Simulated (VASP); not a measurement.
# H6C2O in VASP: a series of runs, part 2 of 2

VASP 6.6.1. The steps go on from the part before.

### Step 3. Single point, PBE+D3(BJ)

Contents of INCAR:

```
SYSTEM = H6C2O
PREC = Accurate
ENCUT = 520
EDIFF = 1E-6
ISMEAR = -1
SIGMA = 0.05
LREAL = Auto
LASPH = .TRUE.
NELM = 120
ALGO = Normal
ISIF = 2
LWAVE = .FALSE.
LCHARG = .TRUE.
GGA = PE
IVDW = 12
LELF = .TRUE.
LVHAR = .TRUE.
NBANDS = 64
GGA_COMPAT = .FALSE.
```

Contents of KPOINTS:

```
regular mesh
0
G
  1 1 1
  0 0 0
```

Contents of POSCAR:

```
H6C2O
1.0
    7.5290720000      0.0000000000      0.0000000000
    0.0000000000      7.5290720000      0.0000000000
    0.0000000000      0.0000000000      7.5290720000
C O H
8 4 24
Direct
    0.3773373398     -0.0418245436      0.1569250500
    0.2682535112      0.1232289982      0.1008756458
    0.8627092423      0.0768886258      0.6637205754
    0.6930867443      0.1721726130      0.6312066082
    0.1208913927      0.6690731607      0.5657138091
    0.3292703271      0.6496949425      0.5743735749
    0.9546860490      0.6179778863      0.0268426175
    0.7785155993      0.5296004607      0.0859601290
    0.1044218995      0.1117136348      0.1809651973
    0.6661378720      0.2217936022      0.8196229230
    0.3786256792      0.5532687163      0.4118303026
    0.8068457839      0.3479313254      0.1588509181
    0.0425816090      0.2291517467      0.1721194856
    0.3591279244      0.2298689666      0.1309059071
    0.2654643228      0.1166279191     -0.0442551220
    0.5081369922     -0.0099746689      0.1185006598
    0.3782803512     -0.0632747303      0.2985228458
    0.3319399788     -0.1589837366      0.0917510153
    0.5520202224      0.2832752828      0.8301819932
    0.7150283594      0.2961188311      0.5706148115
    0.5707476300      0.1146356417      0.5830599043
    0.9787527600      0.0687601341      0.5614768991
    0.9277504585      0.1316762544      0.7907747462
    0.8429591323     -0.0608839974      0.7095695193
    0.5013898127      0.5670419940      0.3720246001
    0.3908848262      0.7853557517      0.5803504071
    0.3628335604      0.5874827602      0.6925421885
    0.0376407610      0.7192785512      0.6685950141
    0.1016991204      0.7726184582      0.4655421013
    0.0591839207      0.5398938940      0.5557125765
    0.7994477938      0.2743897256      0.0584932645
    0.7279250351      0.5863936485      0.2021099015
    0.6444220483      0.5159334377     -0.0131091853
    0.9541813387      0.7607976122      0.0132420038
    1.0585501108      0.5894351920      0.1316629725
    1.0013053402      0.5733243088     -0.0983786581
```

Potentials or basis: VASP PAW PBE potentials, release 64 (C, O, H).

The run is started by

```console
cat potpaw_PBE.64/C/POTCAR potpaw_PBE.64/O/POTCAR potpaw_PBE.64/H/POTCAR > POTCAR
mpirun -np 1 vasp_gam > vasp.out
```

OUTCAR:

```text
SYSTEM = H6C2O
   PREC = Accurate
   ENCUT = 520
   EDIFF = 1E-6
   ISMEAR = -1
   LREAL = Auto
   LASPH = .TRUE.
   NELM = 120
   ISIF = 2
   GGA = PE
   IVDW = 12
 IVDW          = 12

 ion  position               nearest neighbor table
   1  0.377  0.958  0.157-  16 1.05  18 1.07  17 1.08   2 1.55
   2  0.268  0.123  0.101-  14 1.08  15 1.09   9 1.38   1 1.55
   3  0.863  0.077  0.664-  24 1.10  23 1.15  22 1.17   4 1.49
   4  0.693  0.172  0.631-  20 1.05  21 1.08  10 1.48   3 1.49
   5  0.121  0.669  0.566-  28 1.07  30 1.08  29 1.09   6 1.58
   6  0.329  0.650  0.574-  27 1.04  26 1.12  11 1.47   5 1.58
   7  0.955  0.618  0.027-  36 1.06  34 1.08  35 1.13   8 1.55
   8  0.779  0.530  0.086-  32 1.05  33 1.26  12 1.49   7 1.55
   9  0.104  0.112  0.181-  13 1.00   2 1.38
  10  0.666  0.222  0.820-  19 0.98   4 1.48
  11  0.379  0.553  0.412-  25 0.98   6 1.47
  12  0.807  0.348  0.159-  31 0.94   8 1.49
  13  0.043  0.229  0.172-   9 1.00
  14  0.359  0.230  0.131-   2 1.08
  15  0.265  0.117  0.956-   2 1.09
  16  0.508  0.990  0.119-   1 1.05
  17  0.378  0.937  0.299-   1 1.08
[... 17 lines left out ...]
  35  0.059  0.589  0.132-   7 1.13
  36  0.001  0.573  0.902-   7 1.06

  LATTYP: Found a simple cubic cell.
 ALAT       =     7.5290720000

  Lattice vectors:

 A1 = (   7.5290720000,   0.0000000000,   0.0000000000)
 A2 = (   0.0000000000,   7.5290720000,   0.0000000000)
 A3 = (   0.0000000000,   0.0000000000,   7.5290720000)

Analysis of symmetry for initial positions (statically):
=====================================================================
 Subroutine PRICEL returns:
 Original cell was already a primitive cell.

 Routine SETGRP: Setting up the symmetry group for a
 simple cubic supercell.

 Subroutine GETGRP returns: Found  1 space group operations
 (whereof  1 operations were pure point group operations)
 out of a pool of 48 trial point group operations.

The static configuration has the point symmetry C_1 .

[... 179 lines left out ...]
  Thomas-Fermi vector in A             =   2.063965
   LORBIT       =      0    0 simple, 1 ext, 2 COOP (PROOUT), +10 PAW based schemes
   GGA     = PE    functional components
   LHFCALC =     F    Hartree Fock is set to
   AEXX    =    0.0000 exact exchange contribution
   IVDW    =    12    specifies the selected vdW correction
   LEPSILON=     F    determine dielectric tensor
   LRPA    =     F    only Hartree local field effects (RPA)
 non-spin polarized calculation
  energy-cutoff  :      520.00
  volume of cell :      426.80
 maximum number of plane-waves:      5730
 NGX is ok and might be reduce to    54

 number of electron      79.9999999 magnetization

 Free energy of the ion-electron system (eV)
  ---------------------------------------------------
  ext. energy  EPLUGINS =         0.00000000
  ---------------------------------------------------
  free energy    TOTEN  =      -185.61674128 eV

  energy without entropy =     -185.61674128  energy(sigma->0) =     -185.61674128

 E-fermi :  -1.8715     XC(G=0):  -6.1322

 val. band max:       -3.1531121410   @ k =   0.0000   0.0000   0.0000
 cond. band min:       1.4313535510   @ k =   0.0000   0.0000   0.0000
 fundamental gap:      4.5844656920
 Fermi energy:        -1.8715232352

 k-point     1 :       0.0000    0.0000    0.0000
  band No.  band energies     occupation
      1     -22.7930      2.00000
      2     -22.6352      2.00000
      3     -22.4641      2.00000
      4     -22.3489      2.00000
      5     -15.8570      2.00000
      6     -15.7330      2.00000
[... 44 lines left out ...]
     51       4.7426      0.00000
     52       4.8474      0.00000
 [bands above 52 left out]

------------------------ aborting loop because EDIFF is reached ----------------------------------------

 Edisp (eV)   -1.16571

 E8    (eV) :    -0.2522

  FORCE on cell =-STRESS in cart. coord.  units (eV):
  Direction    XX          YY          ZZ          XY          YZ          ZX
  --------------------------------------------------------------------------------------
  -------------------------------------------------------------------------------------
  Total      -5.78241     4.78502     3.56745    -2.45317     3.34009    -2.93459
  in kB     -21.70676    17.96265    13.39195    -9.20903    12.53848   -11.01625
  external pressure =        3.22 kB  Pullay stress =        0.00 kB

 VOLUME and BASIS-vectors are now :
 -----------------------------------------------------------------------------
  energy-cutoff  :      520.00
  volume of cell :      426.80
      direct lattice vectors                 reciprocal lattice vectors
     7.529072000  0.000000000  0.000000000     0.132818493  0.000000000  0.000000000
     0.000000000  7.529072000  0.000000000     0.000000000  0.132818493  0.000000000
     0.000000000  0.000000000  7.529072000     0.000000000  0.000000000  0.132818493

 POSITION                                       TOTAL-FORCE (eV/Angst)
 -----------------------------------------------------------------------------------
      2.84100      7.21417      1.18150        -0.855890      0.998092     -0.146716
      2.01970      0.92780      0.75950         1.808121     -2.146879     -0.211874
      6.49540      0.57890      4.99720         3.273492     -1.758534     -0.053695
      5.21830      1.29630      4.75240         0.699122      0.745845      2.468151
      0.91020      5.03750      4.25930         1.520364      0.470898     -0.784943
      2.47910      4.89160      4.32450        -1.407038      1.710655     -1.835633
[... 28 lines left out ...]
      0.44083      4.43790      0.99130        -0.690780      0.023668     -0.632705
      0.00983      4.31660      6.78837         0.338424     -0.861541     -0.989982
 -----------------------------------------------------------------------------------
    total drift:                                0.003893      0.006138     -0.034402

  FREE ENERGIE OF THE ION-ELECTRON SYSTEM (eV)
  ---------------------------------------------------
  free  energy   TOTEN  =      -186.7824516635 eV

  energy  without entropy=     -186.7824516634  energy(sigma->0) =     -186.78245166
```

OSZICAR:

```text
N       E                     dE             d eps       ncg     rms          rms(c)
DAV:   1     0.538475715816E+03    0.53848E+03   -0.38934E+04   128   0.109E+03
DAV:   2    -0.133379854998E+03   -0.67186E+03   -0.64335E+03   160   0.255E+02
DAV:   3    -0.203638601248E+03   -0.70259E+02   -0.69789E+02   160   0.876E+01
DAV:   4    -0.205249762615E+03   -0.16112E+01   -0.16053E+01   168   0.151E+01
DAV:   5    -0.205291804294E+03   -0.42042E-01   -0.42019E-01   168   0.227E+00    0.239E+01
DAV:   6    -0.188556254274E+03    0.16736E+02   -0.30714E+01   160   0.184E+01    0.116E+01
DAV:   7    -0.186062734779E+03    0.24935E+01   -0.49966E+00   160   0.793E+00    0.597E+00
DAV:   8    -0.185620855934E+03    0.44188E+00   -0.10531E+00   160   0.431E+00    0.126E+00
DAV:   9    -0.185604928125E+03    0.15928E-01   -0.12773E-01   160   0.168E+00    0.556E-01
DAV:  10    -0.185614624888E+03   -0.96968E-02   -0.32913E-02   144   0.723E-01    0.254E-01
DAV:  11    -0.185616183117E+03   -0.15582E-02   -0.52850E-03   152   0.343E-01    0.147E-01
DAV:  12    -0.185616799937E+03   -0.61682E-03   -0.24401E-03   144   0.255E-01    0.471E-02
DAV:  13    -0.185616779561E+03    0.20376E-04   -0.59656E-04   168   0.107E-01    0.344E-02
DAV:  14    -0.185616751581E+03    0.27981E-04   -0.13216E-04   144   0.514E-02    0.134E-02
DAV:  15    -0.185616743332E+03    0.82492E-05   -0.23501E-05   152   0.276E-02    0.825E-03
DAV:  16    -0.185616741337E+03    0.19944E-05   -0.95101E-06   160   0.173E-02    0.360E-03
DAV:  17    -0.185616741282E+03    0.55068E-07   -0.51105E-06   152   0.103E-02
   1 F= -.18678245E+03 E0= -.18678245E+03  d E =-.196666E-10
```

stdout:

```text
POSCAR found type information on POSCAR C O H
 POSCAR found :  3 types and      36 ions
 scaLAPACK will be used
 LDA part: xc-table for (Slater+PW92), standard interpolation
 POSCAR, INCAR and KPOINTS ok, starting setup
 FFT: planning ... GRIDC
 FFT: planning ... GRID_SOFT
 FFT: planning ... GRID
 WAVECAR not read
 entering main loop
```

Run time: 59 s. Hardware: 1 thread of Intel Xeon 8481C, shared host; peak memory 0.38 GiB.

What came out:

```
Free energy                : -186.7825 eV
Pressure                   : 0.3 GPa
Largest force              : 3.716 eV/Å
Band gap on the k mesh     : 4.58 eV
Dispersion energy per atom : -0.032 eV
```

Forces on the atoms (eV/Å):
```
C   -0.856  0.998 -0.147
C    1.808 -2.147 -0.212
C    3.273 -1.759 -0.054
C    0.699  0.746  2.468
C    1.520  0.471 -0.785
C   -1.407  1.711 -1.836
C   -0.281 -0.569  1.407
C   -1.282 -1.713 -1.490
O   -1.488  1.525  0.423
O   -1.625  0.434  0.465
O   -0.530  0.055  0.692
O    0.408  1.830  0.638
H    0.067 -0.800  0.243
H   -0.255  1.316  0.677
H   -0.406  0.135 -0.626
H    1.661 -0.127 -0.521
H   -0.218  0.042  0.670
H   -0.310 -0.955 -0.413
H    0.041 -0.117  0.020
H    0.239  1.265 -1.419
H   -0.040 -0.868 -0.458
H   -1.776  0.353  0.653
H   -0.546 -0.001 -1.381
H   -0.297 -0.085 -0.347
H   -0.169  0.310  0.606
H   -0.191 -0.504 -0.249
H    0.971 -1.579  1.775
H    0.553  0.811  1.734
H   -0.574 -0.723 -0.838
H   -0.081 -0.615 -1.235
H   -0.304 -1.539 -1.746
H   -0.600  1.579  1.366
H    2.904  0.651  1.323
H   -0.559  0.707  0.220
H   -0.691  0.024 -0.633
H    0.338 -0.862 -0.990
```

Stress tensor (GPa, compression positive):
```
-2.17 -0.92 -1.10
-0.92  1.80  1.25
-1.10  1.25  1.34
```

Caveat: the k points lie up to 0.83 Å⁻¹ apart.

### Step 4. Single point, PBE+D3(BJ)

Contents of INCAR:

```
SYSTEM = H6C2O
  ALGO = Normal
  EDIFF = 1E-6
  ENCUT = 520
  GGA = PE
  GGA_COMPAT = .FALSE.
  ISIF = 2
  ISMEAR = -1
  IVDW = 12
  LASPH = .TRUE.
  LCHARG = .TRUE.
  LELF = .TRUE.
  LREAL = Auto
  LVHAR = .TRUE.
  LWAVE = .FALSE.
  NBANDS = 64
  NELM = 120
  PREC = Accurate
  SIGMA = 0.05
```

Contents of KPOINTS:

```
k-points
0
G
  1 1 1
  0 0 0
```

Contents of POSCAR:

```
H6C2O
1.0
    7.5290720000      0.0000000000      0.0000000000
    0.0000000000      7.5290720000      0.0000000000
    0.0000000000      0.0000000000      7.5290720000
C O H
8 4 24
Direct
    0.3836063727     -0.0488373600      0.1638714572
    0.2886013044      0.1182748684      0.1119128626
    0.8874666094      0.0506436915      0.6365990390
    0.7301165403      0.1779236538      0.6300510873
    0.1392601904      0.6514083010      0.5455121162
    0.3300805199      0.5940572756      0.5379547440
    0.9219861359      0.6465869897      0.0685741882
    0.7628961444      0.5300653254      0.0859601290
    0.1148879968      0.1314903085      0.1848833429
    0.6352177267      0.2255390837      0.8045878695
    0.3834602724      0.5372109604      0.3790772621
    0.8161696422      0.3510924055      0.1331903852
    0.0631817573      0.2384623231      0.1212500027
    0.3592740247      0.2405077279      0.1342263695
    0.2818541249      0.1231625890     -0.0307209175
    0.5275550559     -0.0290341227      0.1434971003
    0.3706698515     -0.0850835269      0.3160681688
    0.3173299445     -0.1667004911      0.1012475375
    0.5176202326      0.2343316680      0.7609702763
    0.7453109759      0.3012323431      0.5533484073
    0.6028764235      0.1090041376      0.5691006807
    0.8860852971     -0.0393009922      0.5339037799
    1.0161411659      0.1198554085      0.6295065315
    0.9372735445     -0.0256738148      0.7511284259
    0.4619028746      0.4319124588      0.3716925539
    0.4181258992      0.6984658933      0.5890898639
    0.3570161104      0.4910432521      0.6541177983
    0.0980466119      0.7139790933      0.6685020412
    0.1121253722      0.7484986198      0.4508125304
    0.0380126528      0.5452863248      0.5369984508
    0.7473032533      0.2820135071      0.0296849333
    0.6737085261      0.5566821515      0.2124431802
    0.6940961648      0.5203164480     -0.0326335038
    0.8923676118      0.7687268763      0.0015008490
    0.9553634233      0.6805353967      0.2034513682
    1.0330755238      0.5908297862     -0.0085136654
```

The run is started by

```console
cat potpaw_PBE.64/C/POTCAR potpaw_PBE.64/O/POTCAR potpaw_PBE.64/H/POTCAR > POTCAR
mpirun -np 1 vasp_gam > vasp.out
```

It took 61 s on 1 thread of AMD EPYC (Zen 3), shared host; peak memory 0.35 GiB.

Results (log left out):

| Property | Result |
| --- | --- |
| Free energy | -186.5253 eV |
| Pressure | 0.2 GPa |
| Largest force | 5.158 eV/Å |
| Band gap on the k mesh | 3.91 eV |
| Dispersion energy per atom | -0.032 eV |

Forces in eV/Å, atoms in the order of the input:
```
C   -0.382 -0.943  2.319
C   -0.344 -0.074  0.112
C    1.476  2.093  2.025
C   -3.415 -1.435  0.491
C   -0.745 -1.146  1.077
C    0.336 -0.906  5.067
C    0.057  0.308  0.334
C   -0.055 -0.573  3.527
O   -0.400  1.043 -0.829
O    2.607 -0.173 -0.245
O    1.008 -1.640 -3.666
O   -1.272 -2.182 -2.878
H   -0.233 -1.134  1.169
H    0.877  0.678  0.894
H   -0.245 -0.384 -1.335
H   -0.255 -0.592 -0.415
H    0.077  0.861 -1.727
H    0.856  0.493 -0.038
H   -1.361  0.256  0.147
H    0.645 -0.084  0.143
H    2.080  0.371 -0.114
H   -0.246 -1.503 -2.183
H   -0.103  0.679 -0.857
H   -1.627 -0.122  0.741
H   -0.672  0.799  0.520
H    0.056  0.792 -0.136
H   -0.558  0.651 -1.308
H    0.577  0.254  0.768
H   -0.364  1.282 -1.743
H    0.438 -0.227 -0.516
H    1.600  0.765  2.169
H    0.806  0.902 -2.089
H   -1.638  0.171 -1.809
H   -0.454  0.881 -0.306
H    0.978  0.244  0.353
H   -0.105 -0.406  0.337
```

Stress tensor (GPa, compression positive):
```
-1.34  0.12  0.51
 0.12  1.17  1.20
 0.51  1.20  0.70
```

Levels at points of the mesh, in eV from the valence-band top:
```tsv
k point	band 36	band 37	band 38	band 39	band 40	band 41	band 42	band 43	band 44	band 45
(0.00, 0.00, 0.00)	-1.73	-1.14	-0.67	-0.23	0.00	3.91	5.45	5.49	5.77	6.02
```

Caveat: the k points lie up to 0.83 Å⁻¹ apart.

### Step 5. The runs side by side

| cell | gap on the mesh (eV) | pressure (GPa) | largest force (eV/Å) |
| --- | --- | --- | --- |
| as given, atomic positions A | 4.48 | -2.3 | 3.79 |
| as given, atomic positions B | 4.58 | 0.3 | 3.72 |
| as given, atomic positions C | 3.91 | 0.2 | 5.16 |

Alike in all rows: task single point; level PBE+D3(BJ); potentials or basis VASP PAW PBE potentials, release 64 (C, O, H); no spin polarisation; k mesh 1 × 1 × 1; cutoff (eV) 520; smearing fermi-dirac 0.05 eV.

Caveats: all runs use coarse meshes; the atoms stand as in a frame of molecular dynamics (at least some runs).

Absolute energies hang on the potentials; compare differences alone.
